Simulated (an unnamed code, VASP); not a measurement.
MnSb: VASP beside the unnamed code

```
CELL_PARAMETERS angstrom
4.15000 0.00000 0.00000
-2.07500 3.59401 0.00000
0.00000 0.00000 5.78000
ATOMIC_POSITIONS crystal
Sb 0.66667 0.33333 0.75000
Sb 0.33333 0.66667 0.25000
Mn 0.00000 0.00000 0.50000
Mn 0.00000 0.00000 0.00000
```

Alike in both runs: task relaxation of cell and atoms; functional PBE; k mesh 7 × 7 × 5; occupations fermi-dirac, width 0.05 eV; collinear spin; Hubbard terms Mn d U = 7.0 eV.

|  | VASP | unnamed code |
| --- | --- | --- |
| version | VASP 6.6.1 | unnamed code |
| potentials or method | VASP PAW PBE potentials, release 64 (Sb, Mn_pv) | unnamed-code PAW |
| plane-wave cutoff (eV) | 600 | 420 |
| valence electrons in the cell | 36 | 60 |

```csv
,VASP,unnamed code,unnamed code less VASP
net moment per atom (μB),1.16,2.11,+0.948
size of the moment on the site where the two differ most (μB),2.68,4.61,+1.926
relaxed volume (Å³/atom),24.83,26.01,+1.172
relaxed length of the cell vector where the two differ most in proportion (Å),4.298,4.366,+0.0688
```

The net moments are unlike, so the other rows may belong to different states. Site moments also hang on the region over which each program counts them. The programs project onto different local orbitals, so the same U acts differently, and such runs can settle in different states. VASP's potentials hold 36 valence electrons a cell and the unnamed code's 60, so a difference there can come from the potentials and not from the codes.

Spin-orbit coupling is off throughout. Noted on VASP's run: the volume moved by over 15 %. Noted on the unnamed code's run: the magnetic or orbital state may not be the lowest; the volume moved by over 15 %; the plane-wave basis is chosen anew once the cell has moved, so the energies of steps on either side of that aren't comparable.

How long it took:

- unnamed code: 46 s of wall time on 2 threads of an Arm Neoverse V2, started by `dft run input.yaml --threads 2 --pin off --max-ram 5120MiB --backend cpu --events-out ev --progress --plain --runs-dir out`.

Each run was timed once on a host shared with other jobs, which can slow it. The unnamed code's time covers its whole relaxation, of 9 steps. The unnamed code was a development build.
